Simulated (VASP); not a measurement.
# YBe3 (Pm-3m) in VASP: single point with r2SCAN

Aim: the single point of YBe3 with r2SCAN.

All numbers are computed with VASP 6.6.1; they aren't measurements. Logs are shortened: lines on timing, memory, paths and dates and some standing lists are left out, and cuts for length are marked.

## 1. The cell of the first run

Symmetry: Pm-3m, No. 221, cubic system. Conventional cell: a = 3.753 Å, b = 3.753 Å, c = 3.753 Å, α = 90.00°, β = 90.00°, γ = 90.00°. Be (site symmetry 4/mmm) has 8 Be at 2.65 Å and 4 Y at 2.65 Å within 3.5 Å. Y (site symmetry m-3m) has 12 Be at 2.65 Å within 3.5 Å.

## 2. Single point, r2SCAN

The input, POSCAR:

```
YBe3
1.0
    3.7527340000      0.0000000000      0.0000000000
    0.0000000000      3.7527340000      0.0000000000
    0.0000000000      0.0000000000      3.7527340000
Be Y
3 1
Direct
    0.0000000000      0.5000000000      0.5000000000
    0.5000000000      0.0000000000      0.5000000000
    0.5000000000      0.5000000000      0.0000000000
    0.0000000000      0.0000000000      0.0000000000
```

The input, INCAR.step1:

```
PREC = Accurate ; ENCUT = 660
ISMEAR = 1 ; SIGMA = 0.0139
LREAL = False ; LASPH = True
NELM = 120 ; NBANDS = 16
GGA = PE ; ALGO = Normal
EDIFF = 1E-5 ; LWAVE = True
LCHARG = False ; GGA_COMPAT = False
```

The input, INCAR.step2:

```
PREC = Accurate ; ENCUT = 660
EDIFF = 1E-6 ; ISMEAR = 1
SIGMA = 0.0139 ; LREAL = False
LASPH = True ; NELM = 120
ALGO = Normal ; ISIF = 2
LWAVE = False ; LCHARG = False
METAGGA = R2SCAN ; LMIXTAU = True
NBANDS = 16 ; ISTART = 1
GGA_COMPAT = False
```

The input, KPOINTS:

```
regular mesh
0
Gamma
  7 7 7
```

Potentials or basis: VASP PAW PBE potentials, release 64 (Be, Y_sv).

Command:

```sh
> cat potpaw_PBE.64/Be/POTCAR potpaw_PBE.64/Y_sv/POTCAR > POTCAR
> cp INCAR.step1 INCAR
> mpirun -np 1 vasp_std > vasp.out
> cp INCAR.step2 INCAR
> mpirun -np 1 vasp_std > vasp.out
```

OUTCAR:

```text
PREC = Accurate
   ENCUT = 660
   EDIFF = 1E-6
   ISMEAR = 1
   LREAL = False
   LASPH = True
   NELM = 120
   ISIF = 2
   METAGGA = R2SCAN
   ISTART = 1

 ion  position               nearest neighbor table
   1  0.000  0.500  0.500-   4 2.65   4 2.65   4 2.65   4 2.65
   2  0.500  0.000  0.500-   4 2.65   4 2.65   4 2.65   4 2.65
   3  0.500  0.500  0.000-   4 2.65   4 2.65   4 2.65   4 2.65
   4  0.000  0.000  0.000-   1 2.65   2 2.65   3 2.65   1 2.65   2 2.65   1 2.65   3 2.65   1 2.65
                             2 2.65   3 2.65   2 2.65   3 2.65

  LATTYP: Found a simple cubic cell.
 ALAT       =     3.7527340000

  Lattice vectors:

 A1 = (   3.7527340000,   0.0000000000,   0.0000000000)
 A2 = (   0.0000000000,   3.7527340000,   0.0000000000)
 A3 = (   0.0000000000,   0.0000000000,   3.7527340000)

Analysis of symmetry for initial positions (statically):
=====================================================================
 Subroutine PRICEL returns:
 Original cell was already a primitive cell.

 Routine SETGRP: Setting up the symmetry group for a
 simple cubic supercell.

 Subroutine GETGRP returns: Found 48 space group operations
 (whereof 48 operations were pure point group operations)
 out of a pool of 48 trial point group operations.

The static configuration has the point symmetry O_h .

Analysis of symmetry for dynamics (positions and initial velocities):
=====================================================================
 Subroutine PRICEL returns:
 Original cell was already a primitive cell.

 Routine SETGRP: Setting up the symmetry group for a
 simple cubic supercell.

 Subroutine GETGRP returns: Found 48 space group operations
 (whereof 48 operations were pure point group operations)
 out of a pool of 48 trial point group operations.

The dynamic configuration has the point symmetry O_h .

 Subroutine INISYM returns: Found 48 space group operations
 (whereof 48 operations are pure point group operations),
 and found     1 'primitive' translations

----------------------------------------------------------------------------------------

                                     Primitive cell

  volume of cell :      52.8498

  direct lattice vectors                    reciprocal lattice vectors
     3.752734000  0.000000000  0.000000000     0.266472391  0.000000000  0.000000000
     0.000000000  3.752734000  0.000000000     0.000000000  0.266472391  0.000000000
[... 85 lines left out ...]
   LREAL  =      F    real-space projection
   EDIFFG = 0.1E-04   stopping-criterion for IOM
   NSW    =      0    number of steps for IOM
   IBRION =     -1    ionic relax: 0-MD 1-quasi-New 2-CG
   NFREE  =      0    steps in history (QN), initial steepest desc. (CG)
   ISIF   =      2    stress and relaxation
   ISYM   =      2    0-nonsym 1-usesym 2-fastsym
   POTIM  = 0.5000    time-step for ionic-motion
   TEBEG  =    0.0;   TEEND  =   0.0 temperature during run
   PSTRESS=    0.0 pullay stress
   NELECT =      17.0000    total number of electrons
   NUPDOWN=      -1.0000    fix difference up-down
   EMIN   =  10.00;   EMAX   =-10.00  energy-range for DOS
   EFERMI =   0.00;   METHOD = LEGACY
   ISMEAR =     1;   SIGMA  =   0.01  broadening in eV -4-tet -1-fermi 0-gaus
   EFERMI_NEDOS =   21; number of points for ismear=-14 and -15
   IALGO  =     38    algorithm
   IMIX   =      4    mixing-type and parameters
     AMIX     =   0.40;   BMIX     =  1.00
     AMIX_MAG =   1.60;   BMIX_MAG =  1.00
  volume/ion in A,a.u.               =      13.21        89.16
  Fermi-wavevector in a.u.,A,eV,Ry     =   1.121700  2.119705 17.118996  1.258211
  Thomas-Fermi vector in A             =   2.258355
   LORBIT       =      0    0 simple, 1 ext, 2 COOP (PROOUT), +10 PAW based schemes
   METAGGA = R2SCAN    functional components
   LHFCALC =     F    Hartree Fock is set to
   AEXX    =    0.0000 exact exchange contribution
   IVDW    =     0    specifies the selected vdW correction
   LEPSILON=     F    determine dielectric tensor
   LRPA    =     F    only Hartree local field effects (RPA)
 non-spin polarized calculation
 Methfessel and Paxton  Order N= 1 SIGMA  =   0.01
  energy-cutoff  :      660.00
  volume of cell :       52.85
 maximum number of plane-waves:      2048
 NGX is ok and might be reduce to    32

 number of electron      16.9999999 magnetization

 Free energy of the ion-electron system (eV)
  ---------------------------------------------------
  ext. energy  EPLUGINS =         0.00000000
  ---------------------------------------------------
  free energy    TOTEN  =       -30.84330897 eV

  energy without entropy =      -30.84333830  energy(sigma->0) =      -30.84331874

 E-fermi :   4.0696     XC(G=0): -11.0258

 val. band max:        4.0610590915   @ k =   0.2857   0.2857   0.1429
 cond. band min:       4.1379362012   @ k =   0.2857   0.0000   0.0000
 fundamental gap:      0.0768771096
 Fermi energy:         4.0695870284

 k-point     1 :       0.0000    0.0000    0.0000
  band No.  band energies     occupation
      1     -37.7336      2.00000
      2     -17.2198      2.00000
      3     -17.2198      2.00000
      4     -17.2198      2.00000
      5      -3.6935      2.00000
      6       3.3952      2.00000
[... 357 lines left out ...]
      3     -17.4447      2.00000
      4     -17.4447      2.00000
      5       0.5162      2.00000
      6       1.8462      2.00000
[... 8 lines left out ...]
     15      14.4756      0.00000
     16      14.4756      0.00000

------------------------ aborting loop because EDIFF is reached ----------------------------------------

  FORCE on cell =-STRESS in cart. coord.  units (eV):
  Direction    XX          YY          ZZ          XY          YZ          ZX
  --------------------------------------------------------------------------------------
  -------------------------------------------------------------------------------------
  Total        5.2258870      5.2258870      5.2258870      0.0000000      0.0000000      0.0000000
  in kB      158.4262892    158.4262892    158.4262892      0.0000000      0.0000000      0.0000000
  external PRESSURE =     158.4262892 kB  Pullay stress =       0.0000000 kB

 VOLUME and BASIS-vectors are now :
 -----------------------------------------------------------------------------
  energy-cutoff  :      660.00
  volume of cell :       52.85
      direct lattice vectors                 reciprocal lattice vectors
     3.752734000  0.000000000  0.000000000     0.266472391  0.000000000  0.000000000
     0.000000000  3.752734000  0.000000000     0.000000000  0.266472391  0.000000000
     0.000000000  0.000000000  3.752734000     0.000000000  0.000000000  0.266472391

 POSITION                                       TOTAL-FORCE (eV/Angst)
 -----------------------------------------------------------------------------------
      0.00000      1.87637      1.87637         0.000000      0.000000      0.000000
      1.87637      0.00000      1.87637         0.000000      0.000000      0.000000
      1.87637      1.87637      0.00000         0.000000      0.000000      0.000000
      0.00000      0.00000      0.00000         0.000000      0.000000      0.000000
 -----------------------------------------------------------------------------------
    total drift:                               -0.000000      0.000000      0.000000

  FREE ENERGIE OF THE ION-ELECTRON SYSTEM (eV)
  ---------------------------------------------------
  free  energy   TOTEN  =       -30.8433089694 eV

  energy  without entropy=      -30.8433382959  energy(sigma->0) =      -30.84331874
```

OUTCAR.step1:

```text
PREC = Accurate
   ENCUT = 660
   ISMEAR = 1
   LREAL = False
   LASPH = True
[... 602 lines left out ...]
      0.00000      1.87637      1.87637         0.000000      0.000000      0.000000
      1.87637      0.00000      1.87637         0.000000      0.000000      0.000000
      1.87637      1.87637      0.00000         0.000000      0.000000      0.000000
      0.00000      0.00000      0.00000         0.000000      0.000000      0.000000
 -----------------------------------------------------------------------------------
    total drift:                                0.000000      0.000000      0.000000

  FREE ENERGIE OF THE ION-ELECTRON SYSTEM (eV)
  ---------------------------------------------------
  free  energy   TOTEN  =       -15.3616619427 eV

  energy  without entropy=      -15.3617182713  energy(sigma->0) =      -15.36168072
```

OSZICAR.step1:

```text
N       E                     dE             d eps       ncg     rms          rms(c)
DAV:   1     0.454202408175E+02    0.45420E+02   -0.86889E+03   640   0.115E+03
DAV:   2    -0.128376872513E+02   -0.58258E+02   -0.55252E+02   816   0.228E+02
DAV:   3    -0.156494720374E+02   -0.28118E+01   -0.27654E+01  1080   0.336E+01
DAV:   4    -0.157052634239E+02   -0.55791E-01   -0.55778E-01   696   0.497E+00
DAV:   5    -0.157070833961E+02   -0.18200E-02   -0.18198E-02  1048   0.680E-01    0.472E+01
DAV:   6    -0.153949024081E+02    0.31218E+00   -0.50210E-01   808   0.418E+00    0.305E+01
DAV:   7    -0.153857970837E+02    0.91053E-02   -0.68590E-01   984   0.439E+00    0.232E+00
DAV:   8    -0.153611576558E+02    0.24639E-01   -0.12096E-01   744   0.224E+00    0.397E-01
DAV:   9    -0.153616477248E+02   -0.49007E-03   -0.11994E-02   824   0.677E-01    0.246E-01
DAV:  10    -0.153616618622E+02   -0.14137E-04   -0.36497E-04   864   0.133E-01    0.144E-01
DAV:  11    -0.153616619427E+02   -0.80527E-07   -0.47681E-05   904   0.484E-02
   1 F= -.15361662E+02 E0= -.15361681E+02  d E =0.563285E-04
```

Wall time 49 s (1 thread of Intel Xeon (Emerald Rapids), shared host); peak memory 0.21 GiB.

What came out:

* Free energy: -30.8433 eV
* Pressure: 15.8 GPa
* Band gap on the k mesh: zero (an odd number of electrons rules out a gap without spin polarisation)

Levels at points of the mesh, in eV from the Fermi level:
```tsv
k point	band 6	band 7	band 8	band 9	band 10	band 11
(0.00, 0.00, 0.00)	-0.67	-0.67	0.67	0.67	0.67	4.81
```

Caveat: the cell stands under pressure; the PAW data sets were made with another functional, which shifts forces and pressure a little.

The gap in the log of VASP goes by the Fermi energy; the results here count the filled bands.